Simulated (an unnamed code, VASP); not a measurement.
## Na3MoN3O3 in VASP and in the unnamed code

```xyz
10
Lattice="0.0000 -3.1690 4.5590 2.6777 -1.6948 -4.5590 5.7562 0.0000 0.0000" Properties=species:S:1:pos:R:3 pbc="T T T"
Na    3.0459   -1.4921   -1.0372
Na    5.8359   -3.1251    1.2086
Na    2.7590   -1.6501    2.2339
N     6.5378   -4.2344   -0.6018
N     4.4509   -1.4177    0.7996
N     5.2740   -1.2396   -1.6075
O     1.2969   -1.0679    0.4532
O     3.4158   -3.7961   -1.1589
O     2.4689   -3.8582    1.4046
Mo    0.0000    0.0000    0.0000
```

Alike in both runs: task single point; functional r2SCAN; k mesh 6 × 6 × 6; occupations fermi-dirac, width 0.0664 eV; no spin polarisation.

```csv
,VASP,unnamed code
version,VASP 6.6.1,unnamed code
potentials or method,"VASP PAW PBE potentials, release 64 (Na_pv, N, O, Mo_sv)",PAW plane waves
plane-wave cutoff (eV),520,500
valence electrons in the cell,68,74
```

|  | VASP | unnamed code | unnamed code less VASP |
| --- | --- | --- | --- |
| pressure (GPa) | 9.1 | 9.0 | -0.13 |
| rms of the force components (eV/Å) | 1.380 | 1.354 | -0.0261 |

VASP's potentials were made for PBE, not for r2SCAN. With one functional, cell and mesh, what is left measures potentials, basis and numerics. VASP's potentials hold 68 valence electrons a cell and the unnamed code's 74, so a difference there can come from the potentials and not from the codes. The unnamed code's warnings: structure snapped to symmetry.
